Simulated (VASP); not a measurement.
# Fe (P6_3/mmc) in VASP: further runs

The runs below take Fe through single point, with PBE.

Everything below comes from runs of VASP 6.6.1. Logs are shortened: lines on timing, memory, paths and dates and some standing lists are left out, and cuts for length are marked.

## Step 1: The cell of the first run

The structure is hexagonal, space group P6_3/mmc (No. 194). The conventional cell has a = 2.451 Å, b = 2.451 Å, c = 7.889 Å, α = 90.00°, β = 90.00°, γ = 120.00°. Fe (site symmetry -3m) has 12 Fe at 2.43 to 2.45 Å within 3.2 Å. Within 3.2 Å of Fe (site symmetry -6m2) lie 12 Fe at 2.43 to 2.45 Å.

## Step 2: Single point, PBE

Input file INCAR:

```
PREC     = Accurate       # precision mode
ENCUT    = 520            # plane-wave cutoff, eV
EDIFF    = 1E-6           # SCF threshold, eV
ISMEAR   = -1             # smearing method
SIGMA    = 0.1            # smearing width, eV
LREAL    = F              # projectors in reciprocal space
LASPH    = T              # aspherical terms in the spheres
NELM     = 80             # most SCF steps
ALGO     = Normal         # electronic algorithm
ISIF     = 2              # what is computed and relaxed
LWAVE    = F              # write WAVECAR
LCHARG   = F              # write CHGCAR
GGA      = PE             # functional
NBANDS   = 24             # bands
```

Input file KPOINTS:

```
regular mesh
0
Gamma
  17 17 5
```

Input file POSCAR:

```
Fe
1.0
    2.4510253733      0.0000000000      0.0000000000
   -1.2255126867      2.1226502386      0.0000000000
    0.0000000000      0.0000000000      7.8893909116
Fe
4
Direct
    1.0000000000      1.0000000000      0.0000000000
    0.0000000000      0.0000000000      0.5000000000
    0.3333333333      0.6666666667      0.2500000000
    0.6666666667      0.3333333333      0.7500000000
```

Potentials or basis: VASP PAW PBE potentials, release 64 (Fe).

Command:

```
> cat potpaw_PBE.64/Fe/POTCAR > POTCAR
> mpirun -np 1 vasp_std > vasp.out
```

OUTCAR:

```text
PREC = Accurate
   ENCUT = 520
   EDIFF = 1E-6
   ISMEAR = -1
   LREAL = F
   LASPH = T
   NELM = 80
   ISIF = 2
   GGA = PE

 ion  position               nearest neighbor table
   1  0.000  0.000  0.000-   3 2.43   4 2.43   4 2.43   3 2.43   4 2.43   3 2.43
   2  0.000  0.000  0.500-   3 2.43   4 2.43   4 2.43   3 2.43   4 2.43   3 2.43
   3  0.333  0.667  0.250-   1 2.43   2 2.43   1 2.43   2 2.43   1 2.43   2 2.43
   4  0.667  0.333  0.750-   1 2.43   2 2.43   1 2.43   2 2.43   1 2.43   2 2.43

  LATTYP: Found a hexagonal cell.
 ALAT       =     2.4510253733
 C/A-ratio  =     3.2188124193

  Lattice vectors:

 A1 = (   2.4510253733,   0.0000000000,   0.0000000000)
 A2 = (  -1.2255126867,   2.1226502386,   0.0000000000)
 A3 = (   0.0000000000,   0.0000000000,   7.8893909116)

Analysis of symmetry for initial positions (statically):
=====================================================================
 Subroutine PRICEL returns:
 Original cell was already a primitive cell.

 Routine SETGRP: Setting up the symmetry group for a
 hexagonal supercell.

 Subroutine GETGRP returns: Found 24 space group operations
 (whereof 12 operations were pure point group operations)
 out of a pool of 24 trial point group operations.

The static configuration has the point symmetry D_3d.
 The point group associated with its full space group is D_6h.

Analysis of symmetry for dynamics (positions and initial velocities):
=====================================================================
 Subroutine PRICEL returns:
 Original cell was already a primitive cell.

 Routine SETGRP: Setting up the symmetry group for a
 hexagonal supercell.

 Subroutine GETGRP returns: Found 24 space group operations
 (whereof 12 operations were pure point group operations)
 out of a pool of 24 trial point group operations.

The dynamic configuration has the point symmetry D_3d.
 The point group associated with its full space group is D_6h.

 Subroutine INISYM returns: Found 24 space group operations
 (whereof 12 operations are pure point group operations),
 and found     1 'primitive' translations

----------------------------------------------------------------------------------------

                                     Primitive cell

  volume of cell :      41.0459

  direct lattice vectors                    reciprocal lattice vectors
     2.451025373  0.000000000  0.000000000     0.407992512  0.235554587  0.000000000
    -1.225512687  2.122650239  0.000000000     0.000000000  0.471109174  0.000000000
     0.000000000  0.000000000  7.889390912     0.000000000  0.000000000  0.126752497

  length of vectors
     2.451025373  2.451025373  7.889390912     0.471109174  0.471109174  0.126752497

  position of ions in fractional coordinates (direct lattice)
     0.000000000  0.000000000  0.000000000
     0.000000000  0.000000000  0.500000000
     0.333333333  0.666666667  0.250000000
     0.666666667  0.333333333  0.750000000

  ion indices of the primitive-cell ions
   primitive index   ion index
                 1           1
                 2           2
                 3           3
                 4           4

----------------------------------------------------------------------------------------

 KPOINTS: regular mesh

Automatic generation of k-mesh.
 Grid dimensions read from file:
 generate k-points for:   17   17    5

 Generating k-lattice:

  Cartesian coordinates                     Fractional coordinates (reciprocal lattice)
     0.023999560  0.013856152  0.000000000     0.058823529  0.000000000  0.000000000
     0.000000000  0.027712304  0.000000000     0.000000000  0.058823529  0.000000000
     0.000000000  0.000000000  0.025350499     0.000000000  0.000000000  0.200000000

  Length of vectors
     0.027712304  0.027712304  0.025350499

  Shift w.r.t. Gamma in fractional coordinates (k-lattice)
     0.000000000  0.000000000  0.000000000

 Subroutine IBZKPT returns following result:
 ===========================================

 Found     99 irreducible k-points:

 Following reciprocal coordinates:
            Coordinates               Weight
  0.000000  0.000000  0.000000      1.000000
  0.058824 -0.000000  0.000000      6.000000
  0.117647  0.000000  0.000000      6.000000
  0.176471  0.000000  0.000000      6.000000
  0.235294  0.000000  0.000000      6.000000
  0.294118  0.000000  0.000000      6.000000
[... 16 lines left out ...]
  0.411765  0.117647  0.000000     12.000000
  0.176471  0.176471  0.000000      6.000000
 [... further k-points ...]
   k-points           NKPTS =     99   k-points in BZ     NKDIM =     99   number of bands    NBANDS=     24
   number of dos      NEDOS =    301   number of ions     NIONS =      4
   total plane-waves  NPLWV =  19440
   dimension x,y,z NGX =    18 NGY =   18 NGZ =   60
   dimension x,y,z NGXF=    36 NGYF=   36 NGZF=  120
   ions per type =               4
   NGX,Y,Z   is equivalent  to a cutoff of  12.21, 12.21, 12.64 a.u.
   NGXF,Y,Z  is equivalent  to a cutoff of  24.42, 24.42, 25.29 a.u.
 SYSTEM =  unknown system
   PREC   = accura    normal or accurate (medium, high low for compatibility)
   ISTART =      0    job   : 0-new  1-cont  2-samecut
   ICHARG =      2    charge: 1-file 2-atom 10-const
   ISPIN  =      1    spin polarized calculation?
   LNONCOLLINEAR =      F non collinear calculations
   LSORBIT =      F    spin-orbit coupling
   LASPH  =      T    aspherical Exc in radial PAW
   ENCUT  =  520.0 eV  38.22 Ry    6.18 a.u.   4.56  4.56 14.67*2*pi/ulx,y,z
   NELM   =     80;   NELMIN=  2; NELMDL= -5     # of ELM steps
   EDIFF  = 0.1E-05   stopping-criterion for ELM
   LREAL  =      F    real-space projection
   EDIFFG = 0.1E-04   stopping-criterion for IOM
   NSW    =      0    number of steps for IOM
   IBRION =     -1    ionic relax: 0-MD 1-quasi-New 2-CG
   NFREE  =      0    steps in history (QN), initial steepest desc. (CG)
   ISIF   =      2    stress and relaxation
   ISYM   =      2    0-nonsym 1-usesym 2-fastsym
   POTIM  = 0.5000    time-step for ionic-motion
   TEBEG  =    0.0;   TEEND  =   0.0 temperature during run
   PSTRESS=    0.0 pullay stress
   NELECT =      32.0000    total number of electrons
   NUPDOWN=      -1.0000    fix difference up-down
   EMIN   =  10.00;   EMAX   =-10.00  energy-range for DOS
   EFERMI =   0.00;   METHOD = LEGACY
   ISMEAR =    -1;   SIGMA  =   0.10  broadening in eV -4-tet -1-fermi 0-gaus
   EFERMI_NEDOS =   21; number of points for ismear=-14 and -15
   IALGO  =     38    algorithm
   IMIX   =      4    mixing-type and parameters
     AMIX     =   0.40;   BMIX     =  1.00
     AMIX_MAG =   1.60;   BMIX_MAG =  1.00
  volume/ion in A,a.u.               =      10.26        69.25
  Fermi-wavevector in a.u.,A,eV,Ry     =   1.506728  2.847303 30.888353  2.270230
  Thomas-Fermi vector in A             =   2.617408
   LORBIT       =      0    0 simple, 1 ext, 2 COOP (PROOUT), +10 PAW based schemes
   GGA     = PE    functional components
   LHFCALC =     F    Hartree Fock is set to
   AEXX    =    0.0000 exact exchange contribution
   IVDW    =     0    specifies the selected vdW correction
   LEPSILON=     F    determine dielectric tensor
   LRPA    =     F    only Hartree local field effects (RPA)
 non-spin polarized calculation
  energy-cutoff  :      520.00
  volume of cell :       41.05
 maximum number of plane-waves:      1128
   NGX =  9   NGY =  9   NGZ = 29

 number of electron      32.0000033 magnetization

 Free energy of the ion-electron system (eV)
  ---------------------------------------------------
  ext. energy  EPLUGINS =         0.00000000
  ---------------------------------------------------
  free energy    TOTEN  =       -32.50543749 eV

  energy without entropy =      -32.27937781  energy(sigma->0) =      -32.39240765

 E-fermi :   6.8129     XC(G=0): -13.7509

 val. band max:        6.8127577485   @ k =   0.1765   0.0588   0.4000
 cond. band min:       6.8132451738   @ k =   0.2941   0.1176   0.0000
 fundamental gap:      0.0004874253
 Fermi energy:         6.8128807697

 k-point     1 :       0.0000    0.0000    0.0000
  band No.  band energies     occupation
      1      -2.0467      2.00000
      2       0.3256      2.00000
      3       0.3322      2.00000
      4       1.9516      2.00000
      5       4.7010      2.00000
      6       4.7053      2.00000
[... 16 lines left out ...]
     23       7.6981      0.00029
     24       7.6981      0.00029

 k-point     2 :       0.0588   -0.0000    0.0000
  band No.  band energies     occupation
      1      -1.9169      2.00000
      2       0.4364      2.00000
      3       0.4424      2.00000
      4       2.0417      2.00000
      5       4.5837      2.00000
      6       4.6482      2.00000
[... 16 lines left out ...]
     23       7.7077      0.00026
     24       8.5013      0.00000

 k-point     3 :       0.1176    0.0000    0.0000
  band No.  band energies     occupation
      1      -1.5354      2.00000
      2       0.7517      2.00000
      3       0.7560      2.00000
      4       2.2930      2.00000
      5       4.3379      2.00000
      6       4.5033      2.00000
[... 16 lines left out ...]
     23       7.7345      0.00020
     24       9.6401      0.00000

 k-point     4 :       0.1765    0.0000    0.0000
  band No.  band energies     occupation
      1      -0.9273      2.00000
      2       1.2116      2.00000
      3       1.2125      2.00000
      4       2.6387      2.00000
      5       4.0856      2.00000
      6       4.2956      2.00000
[... 16 lines left out ...]
     23       7.7728      0.00014
     24      10.8835      0.00000

 k-point     5 :       0.2353    0.0000    0.0000
  band No.  band energies     occupation
      1      -0.1426      2.00000
      2       1.6835      2.00000
      3       1.6869      2.00000
      4       2.9339      2.00000
      5       3.9185      2.00000
      6       3.9614      2.00000
[... 16 lines left out ...]
     23       7.8204      0.00008
     24      12.2058      0.00000

 k-point     6 :       0.2941    0.0000    0.0000
  band No.  band energies     occupation
      1       0.7258      2.00000
      2       1.9881      2.00000
      3       1.9970      2.00000
      4       2.9887      2.00000
      5       3.6618      2.00000
      6       3.8285      2.00000
[... 16 lines left out ...]
     23       8.1157      0.00000
     24      13.5847      0.00000
[... 379 lines left out ...]
 k-point    21 :       0.2941    0.1176    0.0000
  band No.  band energies     occupation
      1       1.8090      2.00000
      2       2.2725      2.00000
      3       2.3756      2.00000
      4       3.0463      2.00000
      5       3.4343      2.00000
      6       3.6978      2.00000
[... 16 lines left out ...]
     23       9.0437      0.00000
     24      15.3419      0.00000

 k-point    22 :       0.3529    0.1176    0.0000
  band No.  band energies     occupation
      1       2.1457      2.00000
      2       2.2001      2.00000
      3       2.5592      2.00000
      4       2.9897      2.00000
      5       3.4678      2.00000
      6       3.5253      2.00000
[... 16 lines left out ...]
     23       9.7964      0.00000
     24      13.8786      0.00000

 k-point    23 :       0.4118    0.1176    0.0000
  band No.  band energies     occupation
      1       2.1365      2.00000
      2       2.1777      2.00000
      3       2.6136      2.00000
      4       3.0776      2.00000
      5       3.4724      2.00000
      6       3.4823      2.00000
[... 16 lines left out ...]
     23      10.8100      0.00000
     24      12.2728      0.00000

 k-point    24 :       0.1765    0.1765    0.0000
  band No.  band energies     occupation
      1       0.9836      2.00000
      2       2.2732      2.00000
      3       2.2788      2.00000
      4       3.3608      2.00000
      5       3.4742      2.00000
      6       3.6804      2.00000
[... 16 lines left out ...]
     23       8.5995      0.00000
     24      13.9336      0.00000

 [... further k-points ...]
[... 5 lines left out ...]
  --------------------------------------------------------------------------------------
  -------------------------------------------------------------------------------------
  Total       -0.1603043     -0.1603043     -0.1878447      0.0000000      0.0000000      0.0000000
  in kB       -6.2572876     -6.2572876     -7.3322935      0.0000000      0.0000000      0.0000000
  external PRESSURE =      -6.6156229 kB  Pullay stress =       0.0000000 kB

 VOLUME and BASIS-vectors are now :
 -----------------------------------------------------------------------------
  energy-cutoff  :      520.00
  volume of cell :       41.05
      direct lattice vectors                 reciprocal lattice vectors
     2.451025373  0.000000000  0.000000000     0.407992512  0.235554587  0.000000000
    -1.225512687  2.122650239  0.000000000     0.000000000  0.471109174  0.000000000
     0.000000000  0.000000000  7.889390912     0.000000000  0.000000000  0.126752497

 POSITION                                       TOTAL-FORCE (eV/Angst)
 -----------------------------------------------------------------------------------
      0.00000      0.00000      0.00000         0.000000      0.000000     -0.000000
      0.00000      0.00000      3.94470         0.000000      0.000000     -0.000000
     -0.00000      1.41510      1.97235        -0.000000     -0.000000      0.000000
      1.22551      0.70755      5.91704        -0.000000      0.000000     -0.000000
 -----------------------------------------------------------------------------------
    total drift:                                0.000000     -0.000000      0.000000

  FREE ENERGIE OF THE ION-ELECTRON SYSTEM (eV)
  ---------------------------------------------------
  free  energy   TOTEN  =       -32.5054374929 eV

  energy  without entropy=      -32.2793778062  energy(sigma->0) =      -32.39240765
```

Run time: 38 s. Hardware: 1 thread of Intel Xeon 6975P-C (Granite Rapids), shared host; peak memory 0.2 GiB.

What came out:

```
Free energy            : -32.5054 eV
Pressure               : -0.7 GPa
Band gap on the k mesh : zero (band 16 reaches 7.72 eV, above the bottom of band 17 at 6.02 eV)
```

Levels at points of the mesh, in eV from the Fermi level:
```csv
k point,band 13,band 14,band 15,band 16,band 17,band 18,band 19,band 20
"(0.00, 0.00, 0.00)",-1.38,-1.31,-1.31,-0.46,-0.46,-0.02,-0.02,0.33
```

Caveat: the run has no spin polarisation. Spin polarisation is off, so any magnetic state and its effect on volume and gap are missing.

(Continued in part 2 of 2.)
